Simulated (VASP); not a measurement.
# Tm3BF (P6/mmm) in VASP: further runs, part 2 of 2

VASP 6.6.1.

### 4 Relaxation of cell and atoms, PBE

The input, INCAR:

```
SYSTEM = Tm3BF
PREC = Accurate
ENCUT = 600
EDIFF = 1E-7
ISMEAR = 0
SIGMA = 0.1
LREAL = .False.
LASPH = .True.
NELM = 200
ALGO = Normal
ISIF = 3
LWAVE = .False.
LCHARG = .False.
GGA = PE
IBRION = 2
NSW = 90
EDIFFG = -0.04
GGA_COMPAT = .False.
NELMIN = 4
LMAXMIX = 6
```

The input, KPOINTS:

```
Automatic mesh
0
Gamma
  3 3 6
  0 0 0
```

The input, POSCAR:

```
Tm3BF
1.0
    6.0653457511      0.0000000000      0.0000000000
   -3.0326728756      5.2527435032      0.0000000000
    0.0000000000      0.0000000000      3.3806713898
Tm B F
3 1 1
Direct
    0.5000000000      0.0000000000      0.0000000000
    0.0000000000      0.5000000000      0.0000000000
    0.5000000000      0.5000000000      0.0000000000
    0.0000000000      0.0000000000      0.5000000000
    0.0000000000      0.0000000000      0.0000000000
```

Potentials or basis: VASP PAW PBE potentials, release 64 (Tm_3, B, F), 4f in core.

Started as:

```bash
$ cat potpaw_PBE.64/Tm_3/POTCAR potpaw_PBE.64/B/POTCAR potpaw_PBE.64/F/POTCAR > POTCAR
$ mpirun -np 1 vasp_std > vasp.out
```

OUTCAR:

```text
SYSTEM = Tm3BF
   PREC = Accurate
   ENCUT = 600
   EDIFF = 1E-7
   ISMEAR = 0
   LREAL = .False.
   LASPH = .True.
   NELM = 200
   ISIF = 3
   GGA = PE
   IBRION = 2
   NSW = 90
   EDIFFG = -0.04
   NELMIN = 4

 ion  position               nearest neighbor table
   1  0.500  0.000  0.000-   2 3.03   2 3.03   3 3.03   3 3.03
   2  0.000  0.500  0.000-   1 3.03   1 3.03   3 3.03   3 3.03
   3  0.500  0.500  0.000-   2 3.03   2 3.03   1 3.03   1 3.03
   4  0.000  0.000  0.500-   5 1.69   5 1.69
   5  0.000  0.000  0.000-   4 1.69   4 1.69

  LATTYP: Found a hexagonal cell.
 ALAT       =     6.0653457511
 C/A-ratio  =     0.5573748849

  Lattice vectors:

 A1 = (   6.0653457511,   0.0000000000,   0.0000000000)
 A2 = (  -3.0326728756,   5.2527435032,   0.0000000000)
 A3 = (   0.0000000000,   0.0000000000,   3.3806713898)

Analysis of symmetry for initial positions (statically):
=====================================================================
 Subroutine PRICEL returns:
 Original cell was already a primitive cell.

 Routine SETGRP: Setting up the symmetry group for a
 hexagonal supercell.

 Subroutine GETGRP returns: Found 24 space group operations
 (whereof 24 operations were pure point group operations)
 out of a pool of 24 trial point group operations.

The static configuration has the point symmetry D_6h.

Analysis of symmetry for dynamics (positions and initial velocities):
=====================================================================
 Subroutine PRICEL returns:
 Original cell was already a primitive cell.

 Routine SETGRP: Setting up the symmetry group for a
 hexagonal supercell.

[... 477 lines left out ...]
     -1.51634      2.62637      0.00000        -0.000000      0.000000      0.000000
      1.51634      2.62637      0.00000         0.000000      0.000000      0.000000
      0.00000      0.00000      1.69034        -0.000000      0.000000      0.000000
      0.00000      0.00000      0.00000        -0.000000      0.000000      0.000000
 -----------------------------------------------------------------------------------
    total drift:                               -0.000000      0.000000      0.000000

  FREE ENERGIE OF THE ION-ELECTRON SYSTEM (eV)
  ---------------------------------------------------
  free  energy   TOTEN  =       -19.5138928732 eV

  energy  without entropy=      -19.4854865736  energy(sigma->0) =      -19.49968972

--------------------------------------- Ionic step        2  -------------------------------------------

 number of electron      36.9999994 magnetization

 Free energy of the ion-electron system (eV)
  ---------------------------------------------------
  ext. energy  EPLUGINS =         0.00000000
  ---------------------------------------------------
  free energy    TOTEN  =       -19.51568436 eV

  energy without entropy =      -19.48588679  energy(sigma->0) =      -19.50078557

 E-fermi :   3.3605     XC(G=0):  -9.9805

 val. band max:        3.3305980423   @ k =   0.3333   0.0000   0.1667
 cond. band min:       3.4158572206   @ k =   0.3333   0.3333   0.0000
 fundamental gap:      0.0852591783
 Fermi energy:         3.3604733069

 k-point     1 :       0.0000    0.0000    0.0000
  band No.  band energies     occupation
      1     -23.4168      2.00000
      2     -23.0948      2.00000
      3     -22.8431      2.00000
      4     -22.8431      2.00000
      5     -22.2189      2.00000
      6     -22.1981      2.00000
[... 289 lines left out ...]
     21       4.2684      0.00000
     22       5.1700      0.00000

------------------------ aborting loop because EDIFF is reached ----------------------------------------

  FORCE on cell =-STRESS in cart. coord.  units (eV):
  Direction    XX          YY          ZZ          XY          YZ          ZX
  --------------------------------------------------------------------------------------
  -------------------------------------------------------------------------------------
  Total        0.1239233      0.1239233     -0.0427707     -0.0000000      0.0000000      0.0000000
  in kB        1.8284238      1.8284238     -0.6310601     -0.0000000      0.0000000      0.0000000
  external PRESSURE =       1.0085959 kB  Pullay stress =       0.0000000 kB

 VOLUME and BASIS-vectors are now :
 -----------------------------------------------------------------------------
  energy-cutoff  :      600.00
  volume of cell :      108.59
      direct lattice vectors                 reciprocal lattice vectors
     6.086967803 -0.000000000  0.000000000     0.164285410  0.094850226 -0.000000000
    -3.043483902  5.271468750 -0.000000000     0.000000000  0.189700451 -0.000000000
     0.000000000  0.000000000  3.384184634     0.000000000  0.000000000  0.295492152

 POSITION                                       TOTAL-FORCE (eV/Angst)
 -----------------------------------------------------------------------------------
      3.04348     -0.00000      0.00000         0.000000      0.000000      0.000000
      4.56523      2.63573     -0.00000         0.000000      0.000000      0.000000
      1.52174      2.63573     -0.00000        -0.000000      0.000000      0.000000
      6.08697     -0.00000      1.69209         0.000000      0.000000      0.000000
      6.08697     -0.00000      0.00000         0.000000     -0.000000      0.000000
 -----------------------------------------------------------------------------------
    total drift:                                0.000000      0.000000      0.000000

  FREE ENERGIE OF THE ION-ELECTRON SYSTEM (eV)
  ---------------------------------------------------
  free  energy   TOTEN  =       -19.5156843640 eV

  energy  without entropy=      -19.4858867852  energy(sigma->0) =      -19.50078557

 reached required accuracy - stopping structural energy minimisation
```

OSZICAR:

```text
N       E                     dE             d eps       ncg     rms          rms(c)
DAV:   1     0.304053645031E+03    0.30405E+03   -0.16850E+04   528   0.174E+03
DAV:   2     0.401727530831E+02   -0.26388E+03   -0.26087E+03   560   0.581E+02
DAV:   3    -0.137377929908E+02   -0.53911E+02   -0.52853E+02   930   0.139E+02
[... 19 lines left out ...]
DAV:   6    -0.195156836868E+02   -0.61099E-05   -0.23797E-05   758   0.378E-02    0.466E-03
DAV:   7    -0.195156837831E+02   -0.96270E-07   -0.30300E-06   768   0.100E-02    0.257E-03
DAV:   8    -0.195156839680E+02   -0.18489E-06   -0.27622E-07   518   0.355E-03    0.161E-03
DAV:   9    -0.195156843346E+02   -0.36664E-06   -0.59557E-08   372   0.215E-03    0.576E-04
DAV:  10    -0.195156843640E+02   -0.29343E-07   -0.20007E-08   354   0.189E-03
   2 F= -.19515684E+02 E0= -.19500786E+02  d E =-.179149E-02
```

CONTCAR:

```text
Tm3BF
   1.00000000000000
     6.0869678033222741   -0.0000000000002058    0.0000000000000000
    -3.0434839017114932    5.2714687497066679   -0.0000000000000000
     0.0000000000000000    0.0000000000000000    3.3841846344378270
  Tm              B               F
     3     1     1
Direct
     0.5000000000000000    0.0000000000000000    0.0000000000000000
     1.0000000000000000    0.5000000000000000    0.0000000000000000
     0.5000000000000000    0.5000000000000000    0.0000000000000000
     1.0000000000000000    0.0000000000000000    0.5000000000000000
     1.0000000000000000    0.0000000000000000    0.0000000000000000

  0.00000000E+00  0.00000000E+00  0.00000000E+00
  0.00000000E+00  0.00000000E+00  0.00000000E+00
  0.00000000E+00  0.00000000E+00  0.00000000E+00
  0.00000000E+00  0.00000000E+00  0.00000000E+00
  0.00000000E+00  0.00000000E+00  0.00000000E+00
```

It took 56 s on 1 thread of Intel Xeon Platinum 8488C (Sapphire Rapids), shared host; peak memory 0.26 GiB.

What came out:

```yaml
Free_energy: -19.5157 eV
Relaxed_volume: 21.72 Å³/atom
Relaxed_cell: a = 6.087 Å, b = 6.087 Å, c = 3.384 Å, α = 90.00°, β = 90.00°, γ = 120.00°
Space_group_after_relaxing_to_0.1_Å: P6/mmm (No. 191)
Energy_gained_by_relaxing: 0.4 meV/atom
Ionic_steps: 2
Pressure_after_relaxing: 0.1 GPa
Band_gap_on_the_k_mesh: zero (an odd number of electrons rules out a gap without spin polarisation)
```

Stress tensor (GPa, compression positive):
```
 0.18  0.00  0.00
 0.00  0.18  0.00
 0.00  0.00 -0.06
```

The path:
| step | energy change (eV) | largest force (eV/Å) | pressure (GPa) | volume (Å³) |
| --- | --- | --- | --- | --- |
| 1 | 0.0000 | 0.0000 | 0.42 | 107.71 |
| 2 | -0.0018 | 0.0000 | 0.10 | 108.59 |

Final structure:
```xyz
5
Lattice="6.0870 0.0000 0.0000 -3.0435 5.2715 0.0000 0.0000 0.0000 3.3842" Properties=species:S:1:pos:R:3 pbc="T T T"
Tm    3.0435    0.0000    0.0000
Tm    4.5652    2.6357    0.0000
Tm    1.5217    2.6357    0.0000
B     6.0870    0.0000    1.6921
F     6.0870    0.0000    0.0000
```

Levels at points of the mesh, in eV from the Fermi level:
```tsv
k point	band 14	band 15	band 16	band 17	band 18	band 19	band 20	band 21	band 22
(0.00, 0.00, 0.00)	-5.87	-3.23	-1.61	-1.61	-0.58	0.40	0.40	0.49	0.49
(0.00, 0.00, 0.50)	-2.78	-2.16	-2.14	-2.14	-1.25	-0.34	-0.34	-0.20	2.17
```

Caveat: the k points lie up to 0.40 Å⁻¹ apart in the final cell, too coarse for converged energies and pressures of a metal; spin-orbit coupling is left out, which moves the levels of the heavy elements; the 4f electrons are frozen in the core, so they carry no moment and show no levels; an odd number of electrons without spin polarisation forces a metal; a magnetic or distorted state may lie lower; the run has no spin polarisation.

### 5 Single point, PBE

This run uses another cell than the first one, of 21.66 Å³/atom.

The input, INCAR:

```
PREC     = Accurate       # precision mode
ENCUT    = 600            # plane-wave cutoff, eV
EDIFF    = 1E-6           # SCF threshold, eV
ISMEAR   = 0              # smearing method
SIGMA    = 0.1            # smearing width, eV
LREAL    = False          # projectors in reciprocal space
LASPH    = True           # aspherical terms in the spheres
NELM     = 200            # most SCF steps
ALGO     = Normal         # electronic algorithm
ISIF     = 2              # what is computed and relaxed
LWAVE    = False          # write WAVECAR
LCHARG   = False          # write CHGCAR
GGA      = PE             # functional
NBANDS   = 26             # bands
GGA_COMPAT= False        
LMAXMIX  = 6              # l up to which the mixer works
```

The input, KPOINTS:

```
Automatic mesh
0
Gamma
  6 6 12
```

Changes to POSCAR since step 4:

```diff
@@ -2,5 +2,5 @@
 1.0
-    6.0653457511      0.0000000000      0.0000000000
-   -3.0326728756      5.2527435032      0.0000000000
-    0.0000000000      0.0000000000      3.3806713898
+    6.0722086856      0.0000000000      0.0000000000
+   -3.0361043428      5.2586869788      0.0000000000
+    0.0000000000      0.0000000000      3.3915247164
 Tm B F
```

Started as:

```bash
$ cat potpaw_PBE.64/Tm_3/POTCAR potpaw_PBE.64/B/POTCAR potpaw_PBE.64/F/POTCAR > POTCAR
$ mpirun -np 1 vasp_std > vasp.out
```

Wall time 2.1 min (1 thread of Intel Xeon Platinum 8488C (Sapphire Rapids), shared host); peak memory 0.35 GiB.

It converged, with:

- Free energy: -19.5573 eV
- Pressure: 0.2 GPa
- Band gap on the k mesh: zero (an odd number of electrons rules out a gap without spin polarisation)

Levels at points of the mesh, in eV from the Fermi level:
```tsv
k point	band 15	band 16	band 17	band 18	band 19	band 20	band 21	band 22
(0.00, 0.00, 0.00)	-3.20	-1.58	-1.58	-0.56	0.42	0.42	0.53	0.53
(0.50, 0.00, 0.00)	-3.71	-1.68	-1.23	-0.40	0.05	1.12	1.20	1.23
(0.00, 0.00, 0.50)	-2.14	-2.12	-2.12	-1.26	-0.33	-0.33	-0.19	2.18
(0.50, 0.00, 0.50)	-1.61	-1.56	-1.52	-1.25	0.74	0.93	1.04	1.31
```

Caveat: spin-orbit coupling is left out, which moves the levels of the heavy elements; the 4f electrons are frozen in the core, so they carry no moment and show no levels; an odd number of electrons without spin polarisation forces a metal; a magnetic or distorted state may lie lower; the run has no spin polarisation. With open d or f shells a metallic result of PBE can be an artefact of self-interaction; +U or a hybrid may open a gap.

### 6 The runs side by side

```tsv
task	cell	k mesh	gap on the mesh (eV)	pressure (GPa)
single point	a = 6.065, b = 6.065, c = 3.381 Å, angles 90.0, 90.0, 120.0°, 5 atoms	6 × 6 × 4	none	0.2
single point	a = 5.097, b = 5.097, c = 4.883 Å, angles 90.0, 90.0, 120.0°, 5 atoms	6 × 6 × 4	none	11.2
relaxation of cell and atoms	relaxed from a = 6.065, b = 6.065, c = 3.381 Å, angles 90.0, 90.0, 120.0°, 5 atoms	3 × 3 × 6	none	0.1
single point	a = 6.072, b = 6.072, c = 3.392 Å, angles 90.0, 90.0, 120.0°, 5 atoms	6 × 6 × 12	none	0.2
```

Alike in all rows: level PBE; potentials or basis VASP PAW PBE potentials, release 64 (Tm_3, B, F), 4f in core; no spin polarisation; cutoff (eV) 600; smearing gaussian 0.1 eV.

Caveats: some runs use coarse meshes; spin-orbit coupling is left out, which moves the levels of the heavy elements; the 4f electrons are frozen in the core, so they carry no moment and show no levels; an odd number of electrons without spin polarisation forces a metal; a magnetic or distorted state may lie lower; the run has no spin polarisation; the cell stands under pressure (at least some runs).

Absolute energies hang on the potentials; compare differences alone.
